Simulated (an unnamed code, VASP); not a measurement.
## Two plane-wave programs on Al2Ru

INCAR

```
SYSTEM = Al2Ru
PREC = Accurate
ENCUT = 520
EDIFF = 1E-7
ISMEAR = 0
SIGMA = 0.15
LREAL = .False.
LASPH = .True.
NELM = 80
ALGO = Fast
ISIF = 2
LWAVE = .False.
LCHARG = .False.
GGA = PS
NBANDS = 17
```

Contents of KPOINTS:

```
regular mesh
0
Gamma
  22 22 22
  0 0 0
```

Contents of POSCAR:

```
Al2Ru
1.0
   -1.5138585155      1.5138585155      4.1483787927
    1.5138585155     -1.5138585155      4.1483787927
    1.5138585155      1.5138585155     -4.1483787927
Al Ru
2 1
Direct
    0.6590760825      0.6590760825      0.0000000000
    0.3409239175      0.3409239175      0.0000000000
    0.0000000000      0.0000000000      0.0000000000
```

Input for the unnamed code:

```yaml
crystal:
  lattice:
    - [-1.5138585155, 1.5138585155, 4.1483787927]
    - [1.5138585155, -1.5138585155, 4.1483787927]
    - [1.5138585155, 1.5138585155, -4.1483787927]
  atoms:
    - { symbol: Al, position: [0.6590760825, 0.6590760825, 0.0] }
    - { symbol: Al, position: [0.3409239175, 0.3409239175, 0.0] }
    - { symbol: Ru, position: [0.0, 0.0, 0.0] }
basis:
  ecutwfc: 420
kpoints:
  mp_grid: { grid: [22, 22, 22] }
hamiltonian:
  xc: pbesol
scf:
  occupations: { method: gaussian, width: 0.15 }
output:
  forces: true
  stress: true
  eigenvalues: true
```

Change from the starting cell: strain -0.030 along x and y, -0.015 along z, atoms carried along.

Alike in both runs: task single point; functional PBEsol; k mesh 22 × 22 × 22; occupations gaussian, width 0.15 eV; no spin polarisation.

|  | VASP | unnamed code |
| --- | --- | --- |
| version | VASP 6.6.1 | unnamed code |
| potentials or method | VASP PAW PBE potentials, release 64 (Al, Ru_pv) | scalar-relativistic, plane waves, PAW |
| plane-wave cutoff (eV) | 520 | 420 |
| valence electrons in the cell | 20 | 22 |

VASP gave:

- gap on the k mesh at the Fermi level (eV): none
- pressure (GPa): 16.4
- traceless stress, the component that is largest in VASP (GPa): -2.26
- rms of the force components (eV/Å): 0.068

Which values does the unnamed code return?

gap on the k mesh at the Fermi level (eV): none; pressure (GPa): 16.3; traceless stress, the component that is largest in VASP (GPa): -2.26; rms of the force components (eV/Å): 0.068.

VASP's potentials were made for PBE, not for PBEsol. Atom by atom the forces differ by 0.001 eV/Å (rms over components). A gap of «none» marks a metal or a gap that the smearing closes. With one functional, cell and mesh, what is left measures potentials, basis and numerics. VASP's potentials hold 20 valence electrons a cell and the unnamed code's 22, so a difference there can come from the potentials and not from the codes.

Time and hardware:

|  | unnamed code | VASP |
| --- | --- | --- |
| wall time | 7.9 s | not given |
| run on | 2 threads | 1 core |
| processor | Intel Xeon Platinum 8488C (Sapphire Rapids) | Intel Xeon Platinum 8259CL (Skylake/Cascade Lake) |
| launch command | `dft run input.yaml --threads 2 --pin off --max-ram 5120MiB --backend cpu --events-out ev --progress --plain --runs-dir out` | `mpirun -np 1 vasp_std > vasp.out` |

Each run was timed once on a shared host, so it is rough. A time includes anything else that the run computed. The unnamed code was a development build.
